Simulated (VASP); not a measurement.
# Be (Pm-3m) in VASP: notebook

Be is run at these levels: PBE, LDA, PBEsol; tasks: single point, relaxation of cell and atoms.

Program: VASP 6.6.1. These are calculated values, not measurements. Logs are shortened: lines on timing, memory, paths and dates and some standing lists are left out, and cuts for length are marked.

## 1. The cell of the first run

The structure is cubic, space group Pm-3m (No. 221). Conventional cell: a = 2.173 Å, b = 2.173 Å, c = 2.173 Å, α = 90.00°, β = 90.00°, γ = 90.00°. Within 2.9 Å of Be (site symmetry m-3m) lie 6 Be at 2.17 Å.

## 2. Single point, PBE

Contents of INCAR:

```
ALGO = Normal ; EDIFF = 1E-6
ENCUT = 520 ; GGA = PE
ISIF = 2 ; ISMEAR = -1
LASPH = True ; LCHARG = False
LREAL = False ; LWAVE = False
NBANDS = 7 ; NELM = 80
PREC = Accurate ; SIGMA = 0.05
```

Contents of KPOINTS:

```
k-points
0
Gamma
  15 15 15
```

Contents of POSCAR:

```
Be
1.0
    2.1729507032      0.0000000000      0.0000000000
    0.0000000000      2.1729507032      0.0000000000
    0.0000000000      0.0000000000      2.1729507032
Be
1
Direct
    0.0000000000      0.0000000000      0.0000000000
```

Potentials or basis: VASP PAW PBE potentials, release 64 (Be).

The run is started by

```bash
> cat potpaw_PBE.64/Be/POTCAR > POTCAR
> mpirun -np 1 vasp_std > vasp.out
```

OUTCAR:

```text
EDIFF = 1E-6
   ENCUT = 520
   GGA = PE
   ISIF = 2
   ISMEAR = -1
   LASPH = True
   LREAL = False
   NELM = 80
   PREC = Accurate

 ion  position               nearest neighbor table
   1  0.000  0.000  0.000-

  LATTYP: Found a simple cubic cell.
 ALAT       =     2.1729507032

  Lattice vectors:

 A1 = (   2.1729507032,   0.0000000000,   0.0000000000)
 A2 = (   0.0000000000,   2.1729507032,   0.0000000000)
 A3 = (   0.0000000000,   0.0000000000,   2.1729507032)

Analysis of symmetry for initial positions (statically):
=====================================================================
 Subroutine PRICEL returns:
 Original cell was already a primitive cell.

 Routine SETGRP: Setting up the symmetry group for a
 simple cubic supercell.

 Subroutine GETGRP returns: Found 48 space group operations
 (whereof 48 operations were pure point group operations)
 out of a pool of 48 trial point group operations.

The static configuration has the point symmetry O_h .

Analysis of symmetry for dynamics (positions and initial velocities):
=====================================================================
 Subroutine PRICEL returns:
 Original cell was already a primitive cell.

 Routine SETGRP: Setting up the symmetry group for a
 simple cubic supercell.

 Subroutine GETGRP returns: Found 48 space group operations
 (whereof 48 operations were pure point group operations)
 out of a pool of 48 trial point group operations.

The dynamic configuration has the point symmetry O_h .

 Subroutine INISYM returns: Found 48 space group operations
 (whereof 48 operations are pure point group operations),
 and found     1 'primitive' translations

----------------------------------------------------------------------------------------

                                     Primitive cell

  volume of cell :      10.2601

  direct lattice vectors                    reciprocal lattice vectors
     2.172950703  0.000000000  0.000000000     0.460203721  0.000000000  0.000000000
     0.000000000  2.172950703  0.000000000     0.000000000  0.460203721  0.000000000
     0.000000000  0.000000000  2.172950703     0.000000000  0.000000000  0.460203721

  length of vectors
     2.172950703  2.172950703  2.172950703     0.460203721  0.460203721  0.460203721

  position of ions in fractional coordinates (direct lattice)
     0.000000000  0.000000000  0.000000000

  ion indices of the primitive-cell ions
   primitive index   ion index
                 1           1

----------------------------------------------------------------------------------------

 KPOINTS: k-points

Automatic generation of k-mesh.
 Grid dimensions read from file:
 generate k-points for:   15   15   15

 Generating k-lattice:

  Cartesian coordinates                     Fractional coordinates (reciprocal lattice)
     0.030680248  0.000000000  0.000000000     0.066666667  0.000000000  0.000000000
     0.000000000  0.030680248  0.000000000     0.000000000  0.066666667  0.000000000
     0.000000000  0.000000000  0.030680248     0.000000000  0.000000000  0.066666667

  Length of vectors
     0.030680248  0.030680248  0.030680248

  Shift w.r.t. Gamma in fractional coordinates (k-lattice)
     0.000000000  0.000000000  0.000000000

 Subroutine IBZKPT returns following result:
 ===========================================

 Found    120 irreducible k-points:

 Following reciprocal coordinates:
            Coordinates               Weight
  0.000000  0.000000  0.000000      1.000000
  0.066667  0.000000  0.000000      6.000000
  0.133333  0.000000  0.000000      6.000000
  0.200000  0.000000  0.000000      6.000000
  0.266667  0.000000  0.000000      6.000000
  0.333333  0.000000  0.000000      6.000000
[... 16 lines left out ...]
  0.266667  0.200000  0.000000     24.000000
  0.333333  0.200000  0.000000     24.000000
 [... further k-points ...]
   k-points           NKPTS =    120   k-points in BZ     NKDIM =    120   number of bands    NBANDS=      7
   number of dos      NEDOS =    301   number of ions     NIONS =      1
   total plane-waves  NPLWV =   4096
   dimension x,y,z NGX =    16 NGY =   16 NGZ =   16
   dimension x,y,z NGXF=    32 NGYF=   32 NGZF=   32
   ions per type =               1
   NGX,Y,Z   is equivalent  to a cutoff of  12.24, 12.24, 12.24 a.u.
   NGXF,Y,Z  is equivalent  to a cutoff of  24.48, 24.48, 24.48 a.u.
 SYSTEM =  unknown system
   PREC   = accura    normal or accurate (medium, high low for compatibility)
   ISTART =      0    job   : 0-new  1-cont  2-samecut
   ICHARG =      2    charge: 1-file 2-atom 10-const
   ISPIN  =      1    spin polarized calculation?
   LNONCOLLINEAR =      F non collinear calculations
   LSORBIT =      F    spin-orbit coupling
   LASPH  =      T    aspherical Exc in radial PAW
   ENCUT  =  520.0 eV  38.22 Ry    6.18 a.u.   4.04  4.04  4.04*2*pi/ulx,y,z
   NELM   =     80;   NELMIN=  2; NELMDL= -5     # of ELM steps
   EDIFF  = 0.1E-05   stopping-criterion for ELM
   LREAL  =      F    real-space projection
[... 7 lines left out ...]
   TEBEG  =    0.0;   TEEND  =   0.0 temperature during run
   PSTRESS=    0.0 pullay stress
   NELECT =       2.0000    total number of electrons
   NUPDOWN=      -1.0000    fix difference up-down
   EMIN   =  10.00;   EMAX   =-10.00  energy-range for DOS
   EFERMI =   0.00;   METHOD = LEGACY
   ISMEAR =    -1;   SIGMA  =   0.05  broadening in eV -4-tet -1-fermi 0-gaus
   EFERMI_NEDOS =   21; number of points for ismear=-14 and -15
   IALGO  =     38    algorithm
   IMIX   =      4    mixing-type and parameters
     AMIX     =   0.40;   BMIX     =  1.00
     AMIX_MAG =   1.60;   BMIX_MAG =  1.00
  volume/ion in A,a.u.               =      10.26        69.24
  Fermi-wavevector in a.u.,A,eV,Ry     =   0.949223  1.793772 12.259182  0.901024
  Thomas-Fermi vector in A             =   2.077486
   LORBIT       =      0    0 simple, 1 ext, 2 COOP (PROOUT), +10 PAW based schemes
   GGA     = PE    functional components
   LHFCALC =     F    Hartree Fock is set to
   AEXX    =    0.0000 exact exchange contribution
   IVDW    =     0    specifies the selected vdW correction
   LEPSILON=     F    determine dielectric tensor
   LRPA    =     F    only Hartree local field effects (RPA)
 non-spin polarized calculation
  energy-cutoff  :      520.00
  volume of cell :       10.26
 maximum number of plane-waves:       289
   NGX =  9   NGY =  9   NGZ =  9

 number of electron       2.0000000 magnetization

 Free energy of the ion-electron system (eV)
  ---------------------------------------------------
  ext. energy  EPLUGINS =         0.00000000
  ---------------------------------------------------
  free energy    TOTEN  =        -2.76265405 eV

  energy without entropy =       -2.75904864  energy(sigma->0) =       -2.76085134

 E-fermi :   4.8189     XC(G=0):  -9.7611

 val. band max:        4.7696235305   @ k =   0.4667   0.2667   0.1333
 cond. band min:       4.8227704941   @ k =   0.4000   0.0667   0.0000
 fundamental gap:      0.0531469636
 Fermi energy:         4.8189234012

 k-point     1 :       0.0000    0.0000    0.0000
  band No.  band energies     occupation
      1      -4.8989      2.00000
      2      18.3191      0.00000
      3      18.3191      0.00000
      4      18.3191      0.00000
      5      23.9844      0.00000
      6      23.9844      0.00000
      7      32.7034      0.00000

 k-point     2 :       0.0667    0.0000    0.0000
  band No.  band energies     occupation
      1      -4.7888      2.00000
      2      16.8362      0.00000
      3      18.4287      0.00000
      4      18.4287      0.00000
      5      24.1196      0.00000
      6      25.6134      0.00000
      7      32.6208      0.00000

 k-point     3 :       0.1333    0.0000    0.0000
  band No.  band energies     occupation
      1      -4.4590      2.00000
      2      14.2167      0.00000
      3      18.7524      0.00000
      4      18.7524      0.00000
      5      24.5238      0.00000
      6      28.5314      0.00000
      7      32.5092      0.00000

 k-point     4 :       0.2000    0.0000    0.0000
  band No.  band energies     occupation
      1      -3.9120      2.00000
      2      11.5460      0.00000
      3      19.2724      0.00000
      4      19.2724      0.00000
      5      25.1920      0.00000
      6      30.5210      0.00000
      7      33.4672      0.00000

 k-point     5 :       0.2667    0.0000    0.0000
  band No.  band energies     occupation
      1      -3.1537      2.00000
      2       9.0321      0.00000
      3      19.9521      0.00000
      4      19.9521      0.00000
      5      26.1125      0.00000
      6      30.5005      0.00000
      7      36.2315      0.00000

 k-point     6 :       0.3333    0.0000    0.0000
  band No.  band energies     occupation
      1      -2.1986      2.00000
      2       6.7426      0.00000
      3      20.7197      0.00000
      4      20.7197      0.00000
      5      27.2558      0.00000
      6      30.0857      0.00000
      7      36.0583      0.00000

 k-point     7 :       0.4000    0.0000    0.0000
  band No.  band energies     occupation
      1      -1.0940      2.00000
      2       4.7431      1.64029
      3      21.4421      0.00000
      4      21.4421      0.00000
      5      28.5340      0.00000
      6      29.7210      0.00000
      7      34.2904      0.00000
[... 121 lines left out ...]
 k-point    20 :       0.4000    0.1333    0.0000
  band No.  band energies     occupation
      1      -0.6213      2.00000
      2       5.0555      0.01749
      3      18.4705      0.00000
      4      21.8368      0.00000
      5      25.5869      0.00000
      6      31.3012      0.00000
      7      34.4455      0.00000

 k-point    21 :       0.4667    0.1333    0.0000
  band No.  band energies     occupation
      1       0.4414      2.00000
      2       3.5624      2.00000
      3      19.1918      0.00000
      4      22.2918      0.00000
      5      24.5737      0.00000
      6      32.2964      0.00000
      7      33.4544      0.00000

 k-point    22 :       0.2000    0.2000    0.0000
  band No.  band energies     occupation
      1      -2.9117      2.00000
      2      10.9343      0.00000
      3      14.6967      0.00000
      4      20.2062      0.00000
      5      28.1580      0.00000
      6      30.3832      0.00000
      7      35.4243      0.00000

 k-point    23 :       0.2667    0.2000    0.0000
  band No.  band energies     occupation
      1      -2.1430      2.00000
      2       9.2912      0.00000
      3      14.6792      0.00000
      4      20.8685      0.00000
      5      26.4055      0.00000
      6      31.0920      0.00000
      7      37.4791      0.00000

 k-point    24 :       0.3333    0.2000    0.0000
  band No.  band energies     occupation
      1      -1.1727      2.00000
      2       7.3073      0.00000
      3      15.3739      0.00000
      4      21.6118      0.00000
      5      24.4312      0.00000
      6      31.8620      0.00000
      7      37.1013      0.00000

 [... further k-points ...]

------------------------ aborting loop because EDIFF is reached ----------------------------------------

  FORCE on cell =-STRESS in cart. coord.  units (eV):
  Direction    XX          YY          ZZ          XY          YZ          ZX
  --------------------------------------------------------------------------------------
  -------------------------------------------------------------------------------------
  Total        0.0033587      0.0033587      0.0033587     -0.0000000     -0.0000000      0.0000000
  in kB        0.5244823      0.5244823      0.5244823     -0.0000000     -0.0000000      0.0000000
  external PRESSURE =       0.5244823 kB  Pullay stress =       0.0000000 kB

 VOLUME and BASIS-vectors are now :
 -----------------------------------------------------------------------------
  energy-cutoff  :      520.00
  volume of cell :       10.26
      direct lattice vectors                 reciprocal lattice vectors
     2.172950703  0.000000000  0.000000000     0.460203721  0.000000000  0.000000000
     0.000000000  2.172950703  0.000000000     0.000000000  0.460203721  0.000000000
     0.000000000  0.000000000  2.172950703     0.000000000  0.000000000  0.460203721

 POSITION                                       TOTAL-FORCE (eV/Angst)
 -----------------------------------------------------------------------------------
      0.00000      0.00000      0.00000         0.000000      0.000000      0.000000
 -----------------------------------------------------------------------------------
    total drift:                               -0.000000     -0.000000     -0.000000

  FREE ENERGIE OF THE ION-ELECTRON SYSTEM (eV)
  ---------------------------------------------------
  free  energy   TOTEN  =        -2.7626540505 eV

  energy  without entropy=       -2.7590486363  energy(sigma->0) =       -2.76085134
```

Wall time 2.4 s (1 thread of Intel Xeon 6975P-C (Granite Rapids), shared host); peak memory 0.11 GiB.

Results:

* Free energy: -2.7627 eV
* Pressure: 0.1 GPa
* Band gap on the k mesh: zero (band 1 reaches 9.66 eV, above the bottom of band 2 at 3.27 eV)

Levels at points of the mesh, in eV from the Fermi level:
```tsv
k point	band 1	band 2	band 3	band 4	band 5
(0.00, 0.00, 0.00)	-9.72	13.50	13.50	13.50	19.17
```

(Continued in part 2 of 2.)
